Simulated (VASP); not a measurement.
Wanted: the native input for a VASP 6.6.1 run.

```
Task                   : single point
Functional             : PBE
Potentials or basis    : VASP PAW PBE potentials, release 64 (B, As)
Cutoff                 : 500 eV
k mesh                 : 4 × 4 × 4
Occupations            : gaussian, width 0.2 eV
Spin                   : no spin polarisation
Dipole correction      : no
Further INCAR settings : ALGO = Normal; EDIFF = 1e-06; NBANDS = 24
```

The structure of B3As4 lies in POSCAR:

```
B3As4
1.0
   -2.2196788986      2.2196788986      5.2548384168
    2.2196788986     -2.2196788986      5.2548384168
    2.2196788986      2.2196788986     -5.2548384168
B As
3 4
Direct
    0.8268793434      0.8268793434      0.0000000000
    0.1731206566      0.1731206566      0.0000000000
    0.0000000000      0.0000000000      0.0000000000
    0.5000000000      0.0000000000      0.5000000000
    0.0000000000      0.5000000000      0.5000000000
    0.7500000000      0.2500000000      0.5000000000
    0.2500000000      0.7500000000      0.5000000000
```

The cell was generated, and may not be a known phase.

One way to write it, as run:

INCAR

```
PREC = Accurate
ENCUT = 500
EDIFF = 1E-6
ISMEAR = 0
SIGMA = 0.2
LREAL = False
LASPH = True
NELM = 120
ALGO = Normal
ISIF = 2
LWAVE = False
LCHARG = False
GGA = PE
NBANDS = 24
GGA_COMPAT = False
```

KPOINTS

```
regular mesh
0
Gamma
  4 4 4
```

Potentials or basis: VASP PAW PBE potentials, release 64 (B, As).

The run is started by

```console
$ cat potpaw_PBE.64/B/POTCAR potpaw_PBE.64/As/POTCAR > POTCAR
$ mpirun -np 1 vasp_std > vasp.out
```

Results of the run:

```json
{
  "Pressure": "-0.2 GPa",
  "Largest force": "0.062 eV/Å",
  "Band gap on the k mesh": "zero (an odd number of electrons rules out a gap without spin polarisation)"
}
```

Caveat: the k points lie up to 0.38 Å⁻¹ apart, too coarse for converged energies and pressures of a metal; an odd number of electrons without spin polarisation forces a metal; a magnetic or distorted state may lie lower.

Run time: 39 s on 1 thread of Intel Xeon 8481C, on a shared host, peak memory 0.31 GiB.
